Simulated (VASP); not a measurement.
# ZrB2 (P6/mmm) in VASP: a series of runs, part 3 of 4

VASP 6.6.1. The steps go on from the part before.

## Step 4: Single point, PBE (volume scaled by 1.020)

INCAR

```
PREC = Accurate ; ENCUT = 520
EDIFF = 1E-6 ; ISMEAR = 0
SIGMA = 0.05 ; LREAL = False
LASPH = True ; NELM = 60
ALGO = Normal ; ISIF = 2
LWAVE = False ; LCHARG = False
GGA = PE ; NBANDS = 16
```

KPOINTS

```
regular mesh
0
Gamma
  12 12 10
```

POSCAR

```
ZrB2
1.0
    3.1902233746      0.0000000000      0.0000000000
   -1.5951116873      2.7628144862      0.0000000000
    0.0000000000      0.0000000000      3.5701360237
Zr B
1 2
Direct
    0.0000000000      0.0000000000      0.0000000000
    0.3333333333      0.6666666667      0.5000000000
    0.6666666667      0.3333333333      0.5000000000
```

Potentials or basis: VASP PAW PBE potentials, release 64 (Zr_sv, B).

Command:

```sh
$ cat potpaw_PBE.64/Zr_sv/POTCAR potpaw_PBE.64/B/POTCAR > POTCAR
$ mpirun -np 1 vasp_std > vasp.out
```

OUTCAR:

```text
PREC = Accurate
   ENCUT = 520
   EDIFF = 1E-6
   ISMEAR = 0
   LREAL = False
   LASPH = True
   NELM = 60
   ISIF = 2
   GGA = PE

 ion  position               nearest neighbor table
   1  0.000  0.000  0.000-   2 2.56   3 2.56   2 2.56   3 2.56   3 2.56   3 2.56   2 2.56   2 2.56
                             3 2.56   3 2.56   2 2.56   2 2.56
   2  0.333  0.667  0.500-   3 1.84   3 1.84   3 1.84   1 2.56   1 2.56   1 2.56   1 2.56   1 2.56
                             1 2.56
   3  0.667  0.333  0.500-   2 1.84   2 1.84   2 1.84   1 2.56   1 2.56   1 2.56   1 2.56   1 2.56
                             1 2.56

  LATTYP: Found a hexagonal cell.
 ALAT       =     3.1902233746
 C/A-ratio  =     1.1190865355

  Lattice vectors:

 A1 = (   3.1902233746,   0.0000000000,   0.0000000000)
 A2 = (  -1.5951116873,   2.7628144862,   0.0000000000)
 A3 = (   0.0000000000,   0.0000000000,   3.5701360237)

Analysis of symmetry for initial positions (statically):
=====================================================================
 Subroutine PRICEL returns:
 Original cell was already a primitive cell.

 Routine SETGRP: Setting up the symmetry group for a
 hexagonal supercell.

 Subroutine GETGRP returns: Found 24 space group operations
 (whereof 24 operations were pure point group operations)
 out of a pool of 24 trial point group operations.

The static configuration has the point symmetry D_6h.

Analysis of symmetry for dynamics (positions and initial velocities):
=====================================================================
 Subroutine PRICEL returns:
 Original cell was already a primitive cell.

 Routine SETGRP: Setting up the symmetry group for a
 hexagonal supercell.

 Subroutine GETGRP returns: Found 24 space group operations
 (whereof 24 operations were pure point group operations)
 out of a pool of 24 trial point group operations.

The dynamic configuration has the point symmetry D_6h.

 Subroutine INISYM returns: Found 24 space group operations
 (whereof 24 operations are pure point group operations),
 and found     1 'primitive' translations

----------------------------------------------------------------------------------------

                                     Primitive cell

  volume of cell :      31.4672

  direct lattice vectors                    reciprocal lattice vectors
     3.190223375  0.000000000  0.000000000     0.313457674  0.180974873  0.000000000
    -1.595111687  2.762814486  0.000000000     0.000000000  0.361949745  0.000000000
     0.000000000  0.000000000  3.570136024     0.000000000  0.000000000  0.280101372

  length of vectors
     3.190223375  3.190223375  3.570136024     0.361949745  0.361949745  0.280101372

  position of ions in fractional coordinates (direct lattice)
     0.000000000  0.000000000  0.000000000
     0.333333333  0.666666667  0.500000000
     0.666666667  0.333333333  0.500000000

  ion indices of the primitive-cell ions
   primitive index   ion index
                 1           1
                 2           2
                 3           3

----------------------------------------------------------------------------------------

 KPOINTS: regular mesh

Automatic generation of k-mesh.
 Grid dimensions read from file:
[... 23 lines left out ...]
  0.083333  0.000000  0.000000      6.000000
  0.166667 -0.000000  0.000000      6.000000
  0.250000 -0.000000  0.000000      6.000000
  0.333333  0.000000  0.000000      6.000000
  0.416667  0.000000  0.000000      6.000000
[... 16 lines left out ...]
  0.250000 -0.000000  0.100000     12.000000
  0.333333  0.000000  0.100000     12.000000
 [... further k-points ...]
   k-points           NKPTS =    114   k-points in BZ     NKDIM =    114   number of bands    NBANDS=     16
   number of dos      NEDOS =    301   number of ions     NIONS =      3
   total plane-waves  NPLWV =  16128
   dimension x,y,z NGX =    24 NGY =   24 NGZ =   28
   dimension x,y,z NGXF=    48 NGYF=   48 NGZF=   56
   ions per type =               1   2
   NGX,Y,Z   is equivalent  to a cutoff of  12.51, 12.51, 13.04 a.u.
   NGXF,Y,Z  is equivalent  to a cutoff of  25.01, 25.01, 26.08 a.u.
 SYSTEM =  unknown system
   PREC   = accura    normal or accurate (medium, high low for compatibility)
   ISTART =      0    job   : 0-new  1-cont  2-samecut
   ICHARG =      2    charge: 1-file 2-atom 10-const
   ISPIN  =      1    spin polarized calculation?
   LNONCOLLINEAR =      F non collinear calculations
   LSORBIT =      F    spin-orbit coupling
   LASPH  =      T    aspherical Exc in radial PAW
   ENCUT  =  520.0 eV  38.22 Ry    6.18 a.u.   5.93  5.93  6.64*2*pi/ulx,y,z
   NELM   =     60;   NELMIN=  2; NELMDL= -5     # of ELM steps
   EDIFF  = 0.1E-05   stopping-criterion for ELM
   LREAL  =      F    real-space projection
   EDIFFG = 0.1E-04   stopping-criterion for IOM
   NSW    =      0    number of steps for IOM
   IBRION =     -1    ionic relax: 0-MD 1-quasi-New 2-CG
   NFREE  =      0    steps in history (QN), initial steepest desc. (CG)
   ISIF   =      2    stress and relaxation
   ISYM   =      2    0-nonsym 1-usesym 2-fastsym
   POTIM  = 0.5000    time-step for ionic-motion
   TEBEG  =    0.0;   TEEND  =   0.0 temperature during run
   PSTRESS=    0.0 pullay stress
   NELECT =      18.0000    total number of electrons
   NUPDOWN=      -1.0000    fix difference up-down
   EMIN   =  10.00;   EMAX   =-10.00  energy-range for DOS
   EFERMI =   0.00;   METHOD = LEGACY
   ISMEAR =     0;   SIGMA  =   0.05  broadening in eV -4-tet -1-fermi 0-gaus
   EFERMI_NEDOS =   21; number of points for ismear=-14 and -15
   IALGO  =     38    algorithm
   IMIX   =      4    mixing-type and parameters
     AMIX     =   0.40;   BMIX     =  1.00
     AMIX_MAG =   1.60;   BMIX_MAG =  1.00
  volume/ion in A,a.u.               =      10.49        70.78
  Fermi-wavevector in a.u.,A,eV,Ry     =   1.358980  2.568100 25.127610  1.846827
  Thomas-Fermi vector in A             =   2.485767
   LORBIT       =      0    0 simple, 1 ext, 2 COOP (PROOUT), +10 PAW based schemes
   GGA     = PE    functional components
   LHFCALC =     F    Hartree Fock is set to
   AEXX    =    0.0000 exact exchange contribution
   IVDW    =     0    specifies the selected vdW correction
   LEPSILON=     F    determine dielectric tensor
   LRPA    =     F    only Hartree local field effects (RPA)
 non-spin polarized calculation
 Gauss-broadening in eV      SIGMA  =   0.05
  energy-cutoff  :      520.00
  volume of cell :       31.47
 maximum number of plane-waves:       866
 NGX is ok and might be reduce to    24
   NGX = 11   NGY = 11   NGZ = 13

 number of electron      18.0000000 magnetization

 Free energy of the ion-electron system (eV)
  ---------------------------------------------------
  ext. energy  EPLUGINS =         0.00000000
  ---------------------------------------------------
  free energy    TOTEN  =       -24.97178249 eV

  energy without entropy =      -24.97116725  energy(sigma->0) =      -24.97147487

 E-fermi :  10.3746     XC(G=0): -12.3343

 val. band max:       10.3516014429   @ k =   0.0833   0.0000   0.3000
 cond. band min:      10.3808687212   @ k =   0.0833   0.0833   0.3000
 fundamental gap:      0.0292672782
 Fermi energy:        10.3745964935

 k-point     1 :       0.0000    0.0000    0.0000
  band No.  band energies     occupation
      1     -38.4452      2.00000
      2     -16.6188      2.00000
      3     -16.0933      2.00000
      4     -16.0933      2.00000
      5      -2.3539      2.00000
      6       7.7132      2.00000
[... 433 lines left out ...]
      3     -16.5255      2.00000
      4     -16.2408      2.00000
      5      -0.3468      2.00000
      6       3.8836      2.00000
[... 8 lines left out ...]
     15      17.7976      0.00000
     16      20.4648      0.00000

 [... further k-points ...]

------------------------ aborting loop because EDIFF is reached ----------------------------------------

  FORCE on cell =-STRESS in cart. coord.  units (eV):
  Direction    XX          YY          ZZ          XY          YZ          ZX
  --------------------------------------------------------------------------------------
  -------------------------------------------------------------------------------------
  Total       -0.8710596     -0.8710596     -0.8602458      0.0000000     -0.0000000     -0.0000000
  in kB      -44.3507387    -44.3507387    -43.8001480      0.0000000     -0.0000000     -0.0000000
  external PRESSURE =     -44.1672085 kB  Pullay stress =       0.0000000 kB

 VOLUME and BASIS-vectors are now :
 -----------------------------------------------------------------------------
  energy-cutoff  :      520.00
  volume of cell :       31.47
      direct lattice vectors                 reciprocal lattice vectors
     3.190223375  0.000000000  0.000000000     0.313457674  0.180974873  0.000000000
    -1.595111687  2.762814486  0.000000000     0.000000000  0.361949745  0.000000000
     0.000000000  0.000000000  3.570136024     0.000000000  0.000000000  0.280101372

 POSITION                                       TOTAL-FORCE (eV/Angst)
 -----------------------------------------------------------------------------------
      0.00000      0.00000      0.00000        -0.000000      0.000000      0.000000
     -0.00000      1.84188      1.78507         0.000000      0.000000      0.000000
      1.59511      0.92094      1.78507        -0.000000     -0.000000      0.000000
 -----------------------------------------------------------------------------------
    total drift:                               -0.000000      0.000000      0.000000

  FREE ENERGIE OF THE ION-ELECTRON SYSTEM (eV)
  ---------------------------------------------------
  free  energy   TOTEN  =       -24.9717824945 eV

  energy  without entropy=      -24.9711672528  energy(sigma->0) =      -24.97147487
```

OSZICAR:

```text
N       E                     dE             d eps       ncg     rms          rms(c)
DAV:   1     0.100902820299E+03    0.10090E+03   -0.96241E+03  3648   0.112E+03
DAV:   2    -0.235700171077E+02   -0.12447E+03   -0.11970E+03  4864   0.288E+02
DAV:   3    -0.275610832400E+02   -0.39911E+01   -0.39762E+01  5568   0.440E+01
DAV:   4    -0.276333707746E+02   -0.72288E-01   -0.72272E-01  4560   0.514E+00
DAV:   5    -0.276346612545E+02   -0.12905E-02   -0.12905E-02  5352   0.517E-01    0.204E+01
DAV:   6    -0.250135103865E+02    0.26212E+01   -0.59925E+00  4712   0.159E+01    0.813E+00
DAV:   7    -0.249729066586E+02    0.40604E-01   -0.58322E-01  4992   0.477E+00    0.303E+00
DAV:   8    -0.249755770390E+02   -0.26704E-02   -0.88969E-02  4392   0.235E+00    0.385E-01
DAV:   9    -0.249720868364E+02    0.34902E-02   -0.18578E-02  4552   0.979E-01    0.214E-01
DAV:  10    -0.249717762005E+02    0.31064E-03   -0.17575E-03  4304   0.379E-01    0.339E-02
DAV:  11    -0.249717847307E+02   -0.85302E-05   -0.60485E-05  4576   0.749E-02    0.110E-02
DAV:  12    -0.249717824544E+02    0.22763E-05   -0.28330E-06  4288   0.144E-02    0.561E-03
DAV:  13    -0.249717824945E+02   -0.40092E-07   -0.23001E-07  2224   0.483E-03
   1 F= -.24971782E+02 E0= -.24971475E+02  d E =-.615242E-03
```

stdout:

```text
POSCAR found type information on POSCAR ZrB
 POSCAR found :  2 types and       3 ions
 scaLAPACK will be used
 LDA part: xc-table for (Slater+PW92), standard interpolation
 POSCAR, INCAR and KPOINTS ok, starting setup
 FFT: planning ... GRIDC
 FFT: planning ... GRID_SOFT
 FFT: planning ... GRID
 WAVECAR not read
 entering main loop
```

Wall time 18 s (1 thread of Intel Xeon 6975P-C (Granite Rapids), shared host); peak memory 0.18 GiB.

What came out:

| Item | Value |
| --- | --- |
| Free energy | -24.9718 eV |
| Pressure | -4.4 GPa |
| Band gap on the k mesh | zero (band 9 reaches 10.79 eV, above the bottom of band 10 at 9.73 eV) |

(Part 3 of 4 ends here.)
